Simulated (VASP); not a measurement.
# ZnS (P3m1) in VASP: further runs, part 2 of 2

VASP 6.6.1. Earlier steps stand in the parts before.

## (3) Relaxation of shape and atoms at fixed volume, PBE (17.75 Å³/atom)

This run uses another cell than the first one, of 17.75 Å³/atom.

INCAR

```
SYSTEM = ZnS
PREC = Accurate
ENCUT = 600
EDIFF = 1E-6
ISMEAR = 0
SIGMA = 0.02
LREAL = Auto
LASPH = .TRUE.
NELM = 60
ALGO = Normal
ISIF = 4
LWAVE = .FALSE.
LCHARG = .FALSE.
GGA = PE
IBRION = 2
NSW = 50
EDIFFG = -0.01
LUSENCCL = .FALSE.
```

KPOINTS

```
Automatic mesh
0
G
  9 9 2
  0 0 0
```

POSCAR

```
ZnS
1.0
    3.6867967653      0.0000000000      0.0000000000
   -1.8433983826      3.1928596573      0.0000000000
    0.0000000000      0.0000000000     24.1241124145
Zn S
8 8
Direct
    0.3333333333      0.6666666667      0.1252077999
    0.0000000000      0.0000000000      0.0003359986
    0.6666666667      0.3333333333      0.6248051250
    0.6666666667      0.3333333333      0.8752304601
    0.0000000000      0.0000000000      0.7498938195
    0.3333333333      0.6666666667      0.4999123449
    0.0000000000      0.0000000000      0.3750106633
    0.6666666667      0.3333333333      0.2501088431
    0.6666666667      0.3333333333      0.3437506067
    0.6666666667      0.3333333333      0.7184365921
    0.3333333333      0.6666666667      0.2188487754
    0.0000000000      0.0000000000      0.8436940816
    0.6666666667      0.3333333333      0.9690097082
    0.0000000000      0.0000000000      0.0939502541
    0.3333333333      0.6666666667      0.5935534195
    0.0000000000      0.0000000000      0.4686525082
```

Potentials or basis: VASP PAW PBE potentials, release 64 (Zn, S).

Launch:

```bash
> cat potpaw_PBE.64/Zn/POTCAR potpaw_PBE.64/S/POTCAR > POTCAR
> mpirun -np 1 vasp_std > vasp.out
```

OUTCAR:

```text
SYSTEM = ZnS
   PREC = Accurate
   ENCUT = 600
   EDIFF = 1E-6
   ISMEAR = 0
   LREAL = Auto
   LASPH = .TRUE.
   NELM = 60
   ISIF = 4
   GGA = PE
   IBRION = 2
   NSW = 50
   EDIFFG = -0.01

 ion  position               nearest neighbor table
   1  0.333  0.667  0.125-  14 2.26  14 2.26  14 2.26  11 2.26
   2  0.000  0.000  0.000-  14 2.26  13 2.26  13 2.26  13 2.26
   3  0.667  0.333  0.625-  15 2.26  15 2.26  15 2.26  10 2.26
   4  0.667  0.333  0.875-  12 2.26  12 2.26  12 2.26  13 2.26
   5  0.000  0.000  0.750-  10 2.26  10 2.26  10 2.26  12 2.26
   6  0.333  0.667  0.500-  16 2.26  16 2.26  16 2.26  15 2.26
[... 8 lines left out ...]
  15  0.333  0.667  0.594-   3 2.26   3 2.26   3 2.26   6 2.26
  16  0.000  0.000  0.469-   6 2.26   6 2.26   6 2.26   7 2.26

  LATTYP: Found a hexagonal cell.
 ALAT       =     3.6867967653
 C/A-ratio  =     6.5433800533

  Lattice vectors:

 A1 = (   3.6867967653,   0.0000000000,   0.0000000000)
 A2 = (  -1.8433983826,   3.1928596573,   0.0000000000)
 A3 = (   0.0000000000,   0.0000000000,  24.1241124145)

Analysis of symmetry for initial positions (statically):
=====================================================================
 Subroutine PRICEL returns:
 Original cell was already a primitive cell.

 Routine SETGRP: Setting up the symmetry group for a
 hexagonal supercell.

 Subroutine GETGRP returns: Found  6 space group operations
 (whereof  6 operations were pure point group operations)
 out of a pool of 24 trial point group operations.

The static configuration has the point symmetry C_3v.

Analysis of symmetry for dynamics (positions and initial velocities):
=====================================================================
 Subroutine PRICEL returns:
 Original cell was already a primitive cell.

 Routine SETGRP: Setting up the symmetry group for a
 hexagonal supercell.

 Subroutine GETGRP returns: Found  6 space group operations
 (whereof  6 operations were pure point group operations)
 out of a pool of 24 trial point group operations.

The dynamic configuration has the point symmetry C_3v.

 Subroutine INISYM returns: Found  6 space group operations
 (whereof  6 operations are pure point group operations),
 and found     1 'primitive' translations

----------------------------------------------------------------------------------------

                                     Primitive cell

  volume of cell :     283.9752

  direct lattice vectors                    reciprocal lattice vectors
     3.686796765  0.000000000  0.000000000     0.271238168  0.156599429 -0.000000000
    -1.843398383  3.192859657  0.000000000     0.000000000  0.313198858  0.000000000
     0.000000000  0.000000000 24.124112415     0.000000000 -0.000000000  0.041452302

  length of vectors
     3.686796765  3.686796765 24.124112415     0.313198858  0.313198858  0.041452302

[... 154 lines left out ...]
  ---------------------------------------------------
  free energy    TOTEN  =       -53.49328775 eV

  energy without entropy =      -53.49328775  energy(sigma->0) =      -53.49328775

------------------------ aborting loop because EDIFF is reached ----------------------------------------

  FORCE on cell =-STRESS in cart. coord.  units (eV):
  Direction    XX          YY          ZZ          XY          YZ          ZX
  --------------------------------------------------------------------------------------
  -------------------------------------------------------------------------------------
  Total       21.2145091     21.2145091     21.2101972      0.0000000      0.0000000      0.0000000
  in kB      119.6914693    119.6914693    119.6671419      0.0000000      0.0000000      0.0000000
  external PRESSURE =     119.6833602 kB  Pullay stress =       0.0000000 kB

 VOLUME and BASIS-vectors are now :
 -----------------------------------------------------------------------------
  energy-cutoff  :      600.00
  volume of cell :      283.98
      direct lattice vectors                 reciprocal lattice vectors
     3.686796765  0.000000000  0.000000000     0.271238168  0.156599429 -0.000000000
    -1.843398383  3.192859657  0.000000000     0.000000000  0.313198858  0.000000000
     0.000000000  0.000000000 24.124112415     0.000000000 -0.000000000  0.041452302

 POSITION                                       TOTAL-FORCE (eV/Angst)
 -----------------------------------------------------------------------------------
     -0.00000      2.12857      3.02053        -0.000000      0.000000      0.003171
      0.00000      0.00000      0.00811         0.000000     -0.000000      0.019333
      1.84340      1.06429     15.07287         0.000000     -0.000000      0.009539
      1.84340      1.06429     21.11416         0.000000     -0.000000      0.016477
      0.00000      0.00000     18.09052         0.000000     -0.000000      0.007930
     -0.00000      2.12857     12.05994        -0.000000     -0.000000      0.004308
[... 8 lines left out ...]
     -0.00000      2.12857     14.31895        -0.000000     -0.000000     -0.007340
      0.00000      0.00000     11.30583        -0.000000     -0.000000     -0.003564
 -----------------------------------------------------------------------------------
    total drift:                               -0.000008      0.000000     -0.037563

  FREE ENERGIE OF THE ION-ELECTRON SYSTEM (eV)
  ---------------------------------------------------
  free  energy   TOTEN  =       -53.4932877497 eV

  energy  without entropy=      -53.4932877497  energy(sigma->0) =      -53.49328775

--------------------------------------- Ionic step        2  -------------------------------------------

 number of electron     143.9999909 magnetization

 Free energy of the ion-electron system (eV)
  ---------------------------------------------------
  ext. energy  EPLUGINS =         0.00000000
  ---------------------------------------------------
  free energy    TOTEN  =       -53.49333610 eV

  energy without entropy =      -53.49333610  energy(sigma->0) =      -53.49333610

 E-fermi :   3.2518     XC(G=0): -10.1355

 val. band max:        3.1647130605   @ k =   0.0000   0.0000   0.0000
 cond. band min:       5.7734438207   @ k =   0.0000   0.0000   0.0000
 fundamental gap:      2.6087307602
 Fermi energy:         3.2518241904

 k-point     1 :       0.0000    0.0000    0.0000
  band No.  band energies     occupation
      1     -10.7828      2.00000
      2     -10.6457      2.00000
      3     -10.6395      2.00000
      4     -10.2743      2.00000
      5     -10.2737      2.00000
      6      -9.8504      2.00000
[... 2077 lines left out ...]
     83       9.7606      0.00000
     84       9.7610      0.00000
 [bands above 84 left out]

------------------------ aborting loop because EDIFF is reached ----------------------------------------

  FORCE on cell =-STRESS in cart. coord.  units (eV):
  Direction    XX          YY          ZZ          XY          YZ          ZX
  --------------------------------------------------------------------------------------
  -------------------------------------------------------------------------------------
  Total       21.2702359     21.2702359     21.3699879      0.0000000     -0.0000000     -0.0000000
  in kB      120.0058779    120.0058779    120.5686752      0.0000000     -0.0000000     -0.0000000
  external PRESSURE =     120.1934770 kB  Pullay stress =       0.0000000 kB

 VOLUME and BASIS-vectors are now :
 -----------------------------------------------------------------------------
  energy-cutoff  :      600.00
  volume of cell :      283.98
      direct lattice vectors                 reciprocal lattice vectors
     3.686812743  0.000000000  0.000000000     0.271236992  0.156598751  0.000000000
    -1.843406371  3.192873494  0.000000000    -0.000000000  0.313197501 -0.000000000
    -0.000000000  0.000000000 24.123903323    -0.000000000 -0.000000000  0.041452662

 POSITION                                       TOTAL-FORCE (eV/Angst)
 -----------------------------------------------------------------------------------
     -0.00000      2.12858      3.02065        -0.000000     -0.000000      0.000688
     -1.84341      3.19287      0.00904        -0.000000     -0.000000      0.007011
      1.84341      1.06429     15.07320        -0.000000     -0.000000      0.004323
      1.84341      1.06429     21.11477        -0.000000      0.000000      0.000845
      1.84341      3.19287     18.09075         0.000000     -0.000000     -0.001163
     -0.00000      2.12858     12.06004        -0.000000     -0.000000      0.001412
[... 8 lines left out ...]
     -0.00000      2.12858     14.31847         0.000000     -0.000000     -0.002239
      1.84341      3.19287     11.30556         0.000000      0.000000     -0.002838
 -----------------------------------------------------------------------------------
    total drift:                               -0.000008      0.000001     -0.039702

  FREE ENERGIE OF THE ION-ELECTRON SYSTEM (eV)
  ---------------------------------------------------
  free  energy   TOTEN  =       -53.4933361040 eV

  energy  without entropy=      -53.4933361040  energy(sigma->0) =      -53.49333610

 reached required accuracy - stopping structural energy minimisation
```

It took 8 min on 1 × NVIDIA H100 80GB with 1 thread of Intel Xeon Platinum 8481C at 2.70GHz (Sapphire Rapids), shared host; peak memory 1.6 GiB.

Results:

- Free energy: -53.4933 eV
- Energy gained by relaxing: 0.0 meV/atom
- Ionic steps: 2
- Pressure after relaxing: 12.0 GPa
- Largest force after relaxing: 0.007 eV/Å
- Band gap on the k mesh: 2.61 eV

Forces on the atoms (eV/Å):
```
Zn   0.000  0.000  0.001
Zn   0.000  0.000  0.007
Zn   0.000  0.000  0.004
Zn   0.000  0.000  0.001
Zn   0.000  0.000 -0.001
Zn   0.000  0.000  0.001
Zn   0.000  0.000  0.001
Zn   0.000  0.000  0.003
S    0.000  0.000 -0.002
S    0.000  0.000 -0.001
S    0.000  0.000 -0.003
S    0.000  0.000 -0.006
S    0.000  0.000  0.000
S    0.000  0.000  0.001
S    0.000  0.000 -0.002
S    0.000  0.000 -0.003
```

Final structure:
```yaml
crystal:
  lattice:
    - [3.68681, 0.00000, 0.00000]
    - [-1.84341, 3.19287, 0.00000]
    - [0.00000, 0.00000, 24.12390]
  atoms:
    - { symbol: Zn, position: [0.33333, 0.66667, 0.12521] }
    - { symbol: Zn, position: [0.00000, 0.00000, 0.00037] }
    - { symbol: Zn, position: [0.66667, 0.33333, 0.62482] }
    - { symbol: Zn, position: [0.66667, 0.33333, 0.87526] }
    - { symbol: Zn, position: [0.00000, 0.00000, 0.74991] }
    - { symbol: Zn, position: [0.33333, 0.66667, 0.49992] }
    - { symbol: Zn, position: [0.00000, 0.00000, 0.37502] }
    - { symbol: Zn, position: [0.66667, 0.33333, 0.25013] }
    - { symbol: S, position: [0.66667, 0.33333, 0.34373] }
    - { symbol: S, position: [0.66667, 0.33333, 0.71843] }
    - { symbol: S, position: [0.33333, 0.66667, 0.21884] }
    - { symbol: S, position: [0.00000, 0.00000, 0.84366] }
    - { symbol: S, position: [0.66667, 0.33333, 0.96898] }
    - { symbol: S, position: [0.00000, 0.00000, 0.09393] }
    - { symbol: S, position: [0.33333, 0.66667, 0.59354] }
    - { symbol: S, position: [0.00000, 0.00000, 0.46865] }
```

Levels at points of the mesh, in eV from the valence-band top:
```
           k point  band 70  band 71  band 72  band 73  band 74  band 75
(0.00, 0.00, 0.00)    -0.03     0.00     0.00     2.61     3.39     3.40
(0.00, 0.00, 0.50)    -0.05    -0.04    -0.04     2.87     2.93     3.41
```

## (4) Relaxation of shape and atoms at fixed volume, PBE (18.35 Å³/atom)

This run uses another cell than the first one, of 18.35 Å³/atom.

INCAR

```
SYSTEM = ZnS
PREC     = Accurate       ! precision mode
ENCUT    = 600            ! plane-wave cutoff, eV
EDIFF    = 1E-7           ! SCF threshold, eV
ISMEAR   = 0              ! smearing method
SIGMA    = 0.02           ! smearing width, eV
LREAL    = Auto         
LASPH    = .TRUE.         ! aspherical terms in the spheres
NELM     = 60             ! most SCF steps
ALGO     = Normal         ! electronic algorithm
ISIF     = 4              ! what is computed and relaxed
LWAVE    = .FALSE.        ! write WAVECAR
LCHARG   = .FALSE.        ! write CHGCAR
GGA      = PE             ! functional
IBRION   = 2              ! ionic algorithm
NSW      = 50             ! ionic steps
EDIFFG   = -0.01          ! ionic threshold
LUSENCCL = .FALSE.
```

KPOINTS

```
regular mesh
0
G
  9 9 2
  0 0 0
```

POSCAR

```
ZnS
1.0
    3.7289771862      0.0000000000      0.0000000000
   -1.8644885931      3.2293889734      0.0000000000
    0.0000000000      0.0000000000     24.3853507407
Zn S
8 8
Direct
    0.3333333333      0.6666666667      0.1251575801
    0.0000000000      0.0000000000      0.0002629988
    0.6666666667      0.3333333333      0.6248324129
    0.6666666667      0.3333333333      0.8751883806
    0.0000000000      0.0000000000      0.7499146686
    0.3333333333      0.6666666667      0.4999181653
    0.0000000000      0.0000000000      0.3749978189
    0.6666666667      0.3333333333      0.2500776401
    0.6666666667      0.3333333333      0.3437595417
    0.6666666667      0.3333333333      0.7185047828
    0.3333333333      0.6666666667      0.2188391387
    0.0000000000      0.0000000000      0.8437460603
    0.6666666667      0.3333333333      0.9690014798
    0.0000000000      0.0000000000      0.0939209450
    0.3333333333      0.6666666667      0.5935995606
    0.0000000000      0.0000000000      0.4686798260
```

Launch:

```bash
> cat potpaw_PBE.64/Zn/POTCAR potpaw_PBE.64/S/POTCAR > POTCAR
> mpirun -np 1 vasp_std > vasp.out
```

Run time: 11 min. Hardware: 1 × NVIDIA H100 80GB with 1 thread of Intel Xeon Platinum 8481C at 2.70GHz (Sapphire Rapids), shared host; peak memory 1.6 GiB.

It converged, with:

* Free energy: -54.1051 eV
* Energy gained by relaxing: 0.0 meV/atom
* Ionic steps: 2
* Pressure after relaxing: 8.3 GPa
* Largest force after relaxing: 0.007 eV/Å
* Band gap on the k mesh: 2.46 eV

Forces on the atoms (eV/Å):
```
Zn   0.000  0.000  0.002
Zn   0.000  0.000  0.007
Zn   0.000  0.000  0.000
Zn   0.000  0.000  0.005
Zn   0.000  0.000 -0.002
Zn   0.000  0.000  0.002
Zn   0.000  0.000  0.002
Zn   0.000  0.000  0.002
S    0.000  0.000 -0.003
S    0.000  0.000 -0.004
S    0.000  0.000 -0.003
S    0.000  0.000 -0.005
S    0.000  0.000  0.001
S    0.000  0.000  0.000
S    0.000  0.000 -0.002
S    0.000  0.000 -0.002
```

Final structure:
```
Zn S
1.0
     3.72885    0.00000    0.00000
    -1.86443    3.22928    0.00000
     0.00000    0.00000   24.38695
Zn S
8 8
Cartesian
  0.0000 2.1529 3.0522
  1.8644 3.2293 0.0071
  1.8644 1.0764 15.2379
  1.8644 1.0764 21.3438
  0.0000 0.0000 18.2883
  0.0000 2.1529 12.1915
  1.8644 3.2293 9.1451
  1.8644 1.0764 6.0987
  1.8644 1.0764 8.3831
  1.8644 1.0764 17.5218
  0.0000 2.1529 5.3368
  0.0000 0.0000 20.5757
  1.8644 1.0764 23.6308
  3.7289 0.0000 2.2902
  0.0000 2.1529 14.4760
  3.7289 0.0000 11.4296
```

Levels at points of the mesh, in eV from the valence-band top:
| k point | band 68 | band 69 | band 70 | band 71 | band 72 | band 73 | band 74 | band 75 | band 76 | band 77 |
| --- | --- | --- | --- | --- | --- | --- | --- | --- | --- | --- |
| (0.00, 0.00, 0.00) | -0.16 | -0.16 | -0.02 | 0.00 | 0.00 | 2.46 | 3.25 | 3.31 | 3.34 | 3.50 |
| (0.00, 0.00, 0.50) | -0.34 | -0.05 | -0.05 | -0.04 | -0.04 | 2.72 | 2.78 | 3.34 | 3.47 | 3.60 |

## (5) Summary

```tsv
task	cell	cutoff (eV)	gap on the mesh (eV)	pressure (GPa)	largest force (eV/Å)
single point	a = 3.924, b = 3.924, c = 25.658 Å, angles 90.0, 90.0, 120.0°, 16 atoms, atomic positions A	520	1.78	-3.4	0.01
relaxation of shape and atoms at fixed volume	relaxed from a = 3.687, b = 3.687, c = 24.124 Å, angles 90.0, 90.0, 120.0°, 16 atoms, atomic positions B	600	2.61	12.0	0.01
relaxation of shape and atoms at fixed volume	relaxed from a = 3.729, b = 3.729, c = 24.385 Å, angles 90.0, 90.0, 120.0°, 16 atoms, atomic positions A	600	2.46	8.3	0.01
```

Alike in all rows: level PBE; potentials or basis VASP PAW PBE potentials, release 64 (Zn, S); no spin polarisation; k mesh 9 × 9 × 2; smearing gaussian 0.02 eV.

Caveats: the cell stands under tension (at least some runs).

Absolute energies hang on the potentials; compare differences alone.
